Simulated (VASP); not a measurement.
Write the native input for VASP 6.6.1 that does the following.

```yaml
Task: single point
Functional: PBE
Dispersion: D3(BJ)
Potentials_or_basis: VASP PAW PBE potentials, release 64 (P, As)
Cutoff: 400 eV
k_mesh: 9 × 9 × 1
Occupations: gaussian, width 0.02 eV
Spin: no spin polarisation
Dipole_correction: yes
Further_INCAR_settings: ALGO = Normal; EDIFF = 1e-06; NBANDS = 12; NELMDL = -8
```

The structure of AsP lies in POSCAR:

```
AsP
1.0
    3.5220000000      0.0000000000      0.0000000000
   -1.7610000000      3.0501414721      0.0000000000
    0.0000000000      0.0000000000     28.0000000000
P As
1 1
Direct
    0.3333333333      0.6666666667      0.5000000000
    0.6666666667      0.3333333333      0.5000000000
```

These files were run (other wordings do the same):

INCAR

```
SYSTEM = AsP
PREC = Accurate
ENCUT = 400
EDIFF = 1E-6
ISMEAR = 0
SIGMA = 0.02
LREAL = .FALSE.
LASPH = .TRUE.
NELM = 120
ALGO = Normal
ISIF = 2
LWAVE = .FALSE.
LCHARG = .TRUE.
LDIPOL = .TRUE.
IDIPOL = 3
DIPOL = 0.5 0.5 0.500
GGA = PE
IVDW = 12
LELF = .TRUE.
LVHAR = .TRUE.
LVACPOTAV = .TRUE.
NBANDS = 12
GGA_COMPAT = .FALSE.
NELMDL = -8
```

KPOINTS

```
Automatic mesh
0
G
  9 9 1
  0 0 0
```

Potentials or basis: VASP PAW PBE potentials, release 64 (P, As).

Run with:

```sh
$ cat potpaw_PBE.64/P/POTCAR potpaw_PBE.64/As/POTCAR > POTCAR
$ mpirun -np 1 vasp_std > vasp.out
```

Results of the run:

| Quantity | Value |
| --- | --- |
| Band gap on the k mesh | zero (bands 5 and 6 overlap by 1.27 eV) |
| Dispersion energy per atom | -0.208 eV |

Wall time 48 s on 1 thread of Intel(R) Xeon(R) Platinum 8488C (Sapphire Rapids) (shared host), peak memory 0.32 GiB.
